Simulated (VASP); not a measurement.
Ir:

```
CELL_PARAMETERS angstrom
2.70524 0.00000 0.00000
-1.35262 2.34281 0.00000
0.00000 0.00000 4.38624
ATOMIC_POSITIONS crystal
Ir 0.66667 0.33333 0.75000
Ir 0.33333 0.66667 0.25000
```

This isn't the form of Ir at room conditions, which is fcc.

Base run:

| Quantity | Value |
| --- | --- |
| Program | VASP 6.6.1 |
| Functional | LDA |
| Potentials or basis | VASP PAW LDA potentials, release 64 (Ir_sv_GW) |
| Cutoff | 560 eV |
| k mesh | 21 × 21 × 12 |
| Occupations | gaussian, width 0.15 eV |
| Spin | collinear spin |
| Starting moments | [0.6, 0.6] μB |
| Fixed moment | 1.2 μB |

Its results: pressure 2.9 GPa; site moments Ir +0.59 μB.

Q: The run is repeated on the same cell with these changes: fixed moment from 1.2 μB to 1.6 μB; moments at the start from [0.6, 0.6] to [0.8, 0.8]. What comes out?

A: Pressure 5.4 GPa; site moments Ir +0.79 μB.

Caveats: the total moment is fixed, so each spin has its own Fermi level and the state may be an excited one; the cell stands under pressure (at least some runs).

Of two timed runs behind this (LDA single point; inputs of 2 atoms), the shorter took 4.2 min of wall time and the longer 9.2 min, on one MPI rank of AMD EPYC 9R45 (Zen 5) or Intel Xeon Platinum 8375C (Ice Lake). Launch command: `mpirun -np 1 vasp_std > vasp.out`. The hosts were shared with other jobs.
